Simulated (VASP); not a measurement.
Here is a VASP 6.6.1 calculation.

Contents of INCAR:

```
SYSTEM = AlGaAs2
ALGO = Normal ; EDIFF = 1E-6
ENCUT = 500 ; GGA = PS
GGA_COMPAT = .False. ; ISIF = 2
ISMEAR = 0 ; LASPH = .True.
LCHARG = .False. ; LREAL = .False.
LWAVE = .False. ; NBANDS = 21
NELM = 120 ; PREC = Accurate
SIGMA = 0.05
```

File KPOINTS:

```
k-points
0
Gamma
  12 12 12
  0 0 0
```

File POSCAR:

```
AlGaAs2
1.0
    2.0042694188      1.1571654885      6.5443087553
   -2.0042694188      1.1571654885      6.5443087553
    0.0000000000     -2.3143309770      6.5443087553
Al Ga As
1 1 2
Direct
    0.9895847441      0.9895847441      0.9895847441
    0.5001340216      0.5001340216      0.5001340216
    0.1250009007      0.1250009007      0.1250009007
    0.6250943651      0.6250943651      0.6250943651
```

Potentials or basis: VASP PAW PBE potentials, release 64 (Al, Ga_d, As).

Command:

```bash
$ cat potpaw_PBE.64/Al/POTCAR potpaw_PBE.64/Ga_d/POTCAR potpaw_PBE.64/As/POTCAR > POTCAR
$ mpirun -np 1 vasp_std > vasp.out
```

(1) What does it give for the pressure?

(2) Predict the band gap on the k mesh.

## Answers

(1) 0.7 GPa.

(2) 0.71 eV.

Caveat: the cell differs from its parent crystal (atom 1 (Al) moved by (+0.000, -0.200) A along x and z); semilocal functionals underestimate gaps, and a narrow one can read as zero; the PAW data sets were made with another functional, which shifts forces and pressure a little.

Run time: the PBEsol single point behind this (4 atoms in its input) took 25 min (wall time) on one MPI rank of AMD EPYC 9755. The host was shared, so the time is rough.
